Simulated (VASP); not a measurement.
# SiB6 (P1) in VASP: single point with r2SCAN

Aim: the single point of SiB6 with r2SCAN.

Everything below comes from runs of VASP 6.6.1. Logs are shortened: lines on timing, memory, paths and dates and some standing lists are left out, and cuts for length are marked.

## (1) The cell of the first run

The typed cell holds 7 atoms: a = 4.169 Å, b = 4.012 Å, c = 4.141 Å, α = 89.06°, β = 92.60°, γ = 91.37°.

## (2) Single point, r2SCAN

Contents of POSCAR:

```
SiB6
1.0
    4.1680249100     -0.0483731400     -0.0941938500
   -0.0483731400      4.0118906500      0.0328021700
   -0.0941938500      0.0328021700      4.1396807400
B Si
6 1
Direct
    0.2137030000      0.5092780000      0.5823710000
    0.5192250000      0.1809230000      0.5181440000
    0.8148630000      0.5001470000      0.5596720000
    0.4887670000      0.8543770000      0.5229840000
    0.5046880000      0.5354760000      0.2309710000
    0.4836610000      0.4785980000      0.7914360000
    0.9765550000      0.9769320000      0.0429900000
```

Contents of INCAR.step1:

```
SYSTEM = SiB6
PREC = Accurate
ENCUT = 550
ISMEAR = -1
SIGMA = 0.1
LREAL = .FALSE.
LASPH = .TRUE.
NELM = 120
NBANDS = 20
GGA = PE
ALGO = Normal
EDIFF = 1E-5
LWAVE = .TRUE.
LCHARG = .FALSE.
GGA_COMPAT = .FALSE.
```

Contents of INCAR.step2:

```
SYSTEM = SiB6
PREC = Accurate
ENCUT = 550
EDIFF = 1E-6
ISMEAR = -1
SIGMA = 0.1
LREAL = .FALSE.
LASPH = .TRUE.
NELM = 120
ALGO = Normal
ISIF = 2
LWAVE = .FALSE.
LCHARG = .FALSE.
METAGGA = R2SCAN
LMIXTAU = .TRUE.
NBANDS = 20
ISTART = 1
GGA_COMPAT = .FALSE.
```

Contents of KPOINTS:

```
Automatic mesh
0
Gamma
  4 5 4
  0.5 0.5 0.5
```

Potentials or basis: VASP PAW PBE potentials, release 64 (B, Si).

Run with:

```
> cat potpaw_PBE.64/B/POTCAR potpaw_PBE.64/Si/POTCAR > POTCAR
> cp INCAR.step1 INCAR
> mpirun -np 1 vasp_std > vasp.out
> cp INCAR.step2 INCAR
> mpirun -np 1 vasp_std > vasp.out
```

OUTCAR:

```text
SYSTEM = SiB6
   PREC = Accurate
   ENCUT = 550
   EDIFF = 1E-6
   ISMEAR = -1
   LREAL = .FALSE.
   LASPH = .TRUE.
   NELM = 120
   ISIF = 2
   METAGGA = R2SCAN
   ISTART = 1

 ion  position               nearest neighbor table
   1  0.214  0.509  0.582-   6 1.40   3 1.66   4 1.80   2 1.88   5 1.94
   2  0.519  0.181  0.518-   4 1.31   6 1.67   3 1.76   5 1.84   1 1.88
   3  0.815  0.500  0.560-   1 1.66   6 1.72   2 1.76   5 1.84   4 1.99
   4  0.489  0.854  0.523-   2 1.31   5 1.78   1 1.80   6 1.86   3 1.99
   5  0.505  0.535  0.231-   4 1.78   6 1.84   2 1.84   3 1.84   1 1.94
   6  0.484  0.479  0.791-   1 1.40   2 1.67   3 1.72   5 1.84   4 1.86
   7  0.977  0.977  0.043-

  LATTYP: Found a triclinic cell.
 ALAT       =     7.0224392649
 B/A-ratio  =     1.2772779963
 C/A-ratio  =     0.5937210121
 COS(alpha) =     0.0003592316
 COS(beta)  =     0.5805599874
 COS(gamma) =     0.7706462444

  Lattice vectors:

 A1 = (   4.1222042000,  -4.0274616200,   4.0126847200)
 A2 = (   0.0025524300,  -7.9909791300,   4.0740764000)
 A3 = (   4.1680249100,  -0.0483731400,  -0.0941938500)

Analysis of symmetry for initial positions (statically):
=====================================================================
 Subroutine PRICEL returns:
 Original cell was already a primitive cell.

 Routine SETGRP: Setting up the symmetry group for a
 triclinic supercell.

 Subroutine GETGRP returns: Found  1 space group operations
 (whereof  1 operations were pure point group operations)
 out of a pool of  2 trial point group operations.

The static configuration has the point symmetry C_1 .

Analysis of symmetry for dynamics (positions and initial velocities):
=====================================================================
 Subroutine PRICEL returns:
 Original cell was already a primitive cell.

 Routine SETGRP: Setting up the symmetry group for a
 triclinic supercell.

 Subroutine GETGRP returns: Found  1 space group operations
 (whereof  1 operations were pure point group operations)
 out of a pool of  2 trial point group operations.

The dynamic configuration has the point symmetry C_1 .

 Subroutine INISYM returns: Found  1 space group operations
 (whereof  1 operations are pure point group operations),
 and found     1 'primitive' translations

[... 105 lines left out ...]
   LREAL  =      F    real-space projection
   EDIFFG = 0.1E-04   stopping-criterion for IOM
   NSW    =      0    number of steps for IOM
   IBRION =     -1    ionic relax: 0-MD 1-quasi-New 2-CG
   NFREE  =      0    steps in history (QN), initial steepest desc. (CG)
   ISIF   =      2    stress and relaxation
   ISYM   =      2    0-nonsym 1-usesym 2-fastsym
   POTIM  = 0.5000    time-step for ionic-motion
   TEBEG  =    0.0;   TEEND  =   0.0 temperature during run
   PSTRESS=    0.0 pullay stress
   NELECT =      22.0000    total number of electrons
   NUPDOWN=      -1.0000    fix difference up-down
   EMIN   =  10.00;   EMAX   =-10.00  energy-range for DOS
   EFERMI =   0.00;   METHOD = LEGACY
   ISMEAR =    -1;   SIGMA  =   0.10  broadening in eV -4-tet -1-fermi 0-gaus
   EFERMI_NEDOS =   21; number of points for ismear=-14 and -15
   IALGO  =     38    algorithm
   IMIX   =      4    mixing-type and parameters
     AMIX     =   0.40;   BMIX     =  1.00
     AMIX_MAG =   1.60;   BMIX_MAG =  1.00
  volume/ion in A,a.u.               =       9.88        66.69
  Fermi-wavevector in a.u.,A,eV,Ry     =   1.117473  2.111718 16.990227  1.248746
  Thomas-Fermi vector in A             =   2.254096
   LORBIT       =      0    0 simple, 1 ext, 2 COOP (PROOUT), +10 PAW based schemes
   METAGGA = R2SCAN    functional components
   LHFCALC =     F    Hartree Fock is set to
   AEXX    =    0.0000 exact exchange contribution
   IVDW    =     0    specifies the selected vdW correction
   LEPSILON=     F    determine dielectric tensor
   LRPA    =     F    only Hartree local field effects (RPA)
 non-spin polarized calculation
  energy-cutoff  :      550.00
  volume of cell :       69.17
 maximum number of plane-waves:      2042
   NGX = 15   NGY = 15   NGZ = 15

 number of electron      22.0000000 magnetization

 Free energy of the ion-electron system (eV)
  ---------------------------------------------------
  ext. energy  EPLUGINS =         0.00000000
  ---------------------------------------------------
  free energy    TOTEN  =       -45.46598357 eV

  energy without entropy =      -45.45819951  energy(sigma->0) =      -45.46209154

 E-fermi :   5.4771     XC(G=0): -11.2477

 val. band max:        5.2065323939   @ k =  -0.3750   0.5000   0.3750
 cond. band min:       5.7358864367   @ k =  -0.3750   0.1000   0.3750
 fundamental gap:      0.5293540427
 Fermi energy:         5.4771322179

 k-point     1 :       0.1250    0.1000    0.1250
  band No.  band energies     occupation
      1     -10.1662      2.00000
      2      -4.4777      2.00000
      3      -3.3687      2.00000
      4      -2.9597      2.00000
      5      -1.0273      2.00000
      6      -0.2291      2.00000
[... 541 lines left out ...]
     19      14.0286      0.00000
     20      14.8574      0.00000

 [... further k-points ...]

------------------------ aborting loop because EDIFF is reached ----------------------------------------

  FORCE on cell =-STRESS in cart. coord.  units (eV):
  Direction    XX          YY          ZZ          XY          YZ          ZX
  --------------------------------------------------------------------------------------
  -------------------------------------------------------------------------------------
  Total        4.4132888     13.7258362      3.2089572      1.1704686      0.6111550      5.8435667
  in kB      102.2203020    317.9169041     74.3256534     27.1103167     14.1555315    135.3483036
  external PRESSURE =     164.8209532 kB  Pullay stress =       0.0000000 kB

 VOLUME and BASIS-vectors are now :
 -----------------------------------------------------------------------------
  energy-cutoff  :      550.00
  volume of cell :       69.17
      direct lattice vectors                 reciprocal lattice vectors
     4.168024910 -0.048373140 -0.094193850     0.240077812  0.002850245  0.005440120
    -0.048373140  4.011890650  0.032802170     0.002850245  0.249309025 -0.001910631
    -0.094193850  0.032802170  4.139680740     0.005440120 -0.001910631  0.241703446

 POSITION                                       TOTAL-FORCE (eV/Angst)
 -----------------------------------------------------------------------------------
      0.81123      2.05193      2.40741        -6.018616      0.465608     -6.322742
      2.10658      0.71772      2.10198         0.521483     15.007129     -0.698249
      3.31946      1.98548      2.25651        -0.685678      0.576420     -0.358704
      1.94660      3.42118      2.14697        -0.105579    -16.052767     -0.329102
      2.05589      2.13143      0.92617        -0.183341     -1.089366     -1.097945
      1.91821      1.92265      3.24643         7.058386      1.863058      8.704626
      4.01900      3.87352      0.11802        -0.586656     -0.770082      0.102117
 -----------------------------------------------------------------------------------
    total drift:                                0.000118     -0.000402      0.000280

  FREE ENERGIE OF THE ION-ELECTRON SYSTEM (eV)
  ---------------------------------------------------
  free  energy   TOTEN  =       -45.4659835695 eV

  energy  without entropy=      -45.4581995064  energy(sigma->0) =      -45.46209154
```

OUTCAR.step1:

```text
SYSTEM = SiB6
   PREC = Accurate
   ENCUT = 550
   ISMEAR = -1
   LREAL = .FALSE.
   LASPH = .TRUE.
   NELM = 120
[... 795 lines left out ...]
      2.05589      2.13143      0.92617        -0.185024     -1.045736     -1.131452
      1.91821      1.92265      3.24643         6.987517      1.747696      8.626833
      4.01900      3.87352      0.11802        -0.506188     -0.653523      0.092665
 -----------------------------------------------------------------------------------
    total drift:                               -0.000312     -0.000274      0.001647

  FREE ENERGIE OF THE ION-ELECTRON SYSTEM (eV)
  ---------------------------------------------------
  free  energy   TOTEN  =       -38.7031554518 eV

  energy  without entropy=      -38.6926836452  energy(sigma->0) =      -38.69791955
```

OSZICAR.step1:

```text
N       E                     dE             d eps       ncg     rms          rms(c)
DAV:   1     0.476860208181E+02    0.47686E+02   -0.10109E+04  1600   0.999E+02
DAV:   2    -0.436645399778E+02   -0.91351E+02   -0.87413E+02  2060   0.188E+02
DAV:   3    -0.474238349241E+02   -0.37593E+01   -0.37311E+01  2056   0.356E+01
DAV:   4    -0.474499522928E+02   -0.26117E-01   -0.26098E-01  2048   0.329E+00
DAV:   5    -0.474501826796E+02   -0.23039E-03   -0.23037E-03  2024   0.309E-01    0.117E+01
DAV:   6    -0.394711060150E+02    0.79791E+01   -0.11712E+01  1824   0.191E+01    0.552E+00
DAV:   7    -0.387301869904E+02    0.74092E+00   -0.54313E+00  1976   0.115E+01    0.202E+00
DAV:   8    -0.387130308103E+02    0.17156E-01   -0.62281E-01  1828   0.403E+00    0.132E+00
DAV:   9    -0.387025951664E+02    0.10436E-01   -0.48851E-02  1924   0.121E+00    0.363E-01
DAV:  10    -0.387035460266E+02   -0.95086E-03   -0.65434E-03  2036   0.444E-01    0.142E-01
DAV:  11    -0.387032189372E+02    0.32709E-03   -0.40089E-03  1908   0.304E-01    0.362E-02
DAV:  12    -0.387031483936E+02    0.70544E-04   -0.35165E-04  1884   0.991E-02    0.159E-02
DAV:  13    -0.387031554518E+02   -0.70582E-05   -0.91184E-05  1968   0.438E-02
   1 F= -.38703155E+02 E0= -.38697920E+02  d E =-.104718E-01
```

Wall time 1.9 min (1 thread of Intel Xeon 8481C, shared host); peak memory 0.2 GiB.

Results:

| Property | Result |
| --- | --- |
| Free energy | -45.4660 eV |
| Pressure | 16.5 GPa |
| Largest force | 16.056 eV/Å |
| Band gap on the k mesh | 0.53 eV (least direct gap 1.12 eV) |

Forces in eV/Å, atoms in the order of the input:
```
B    -6.019   0.466  -6.323
B     0.521  15.007  -0.698
B    -0.686   0.576  -0.359
B    -0.106 -16.053  -0.329
B    -0.183  -1.089  -1.098
B     7.058   1.863   8.705
Si   -0.587  -0.770   0.102
```

Caveat: the stress differs along the axes, from 7 to 32 GPa; the PAW data sets were made with another functional, which shifts forces and pressure a little; a shifted mesh leaves out Γ, where band edges can lie. A k mesh can miss the band edges.
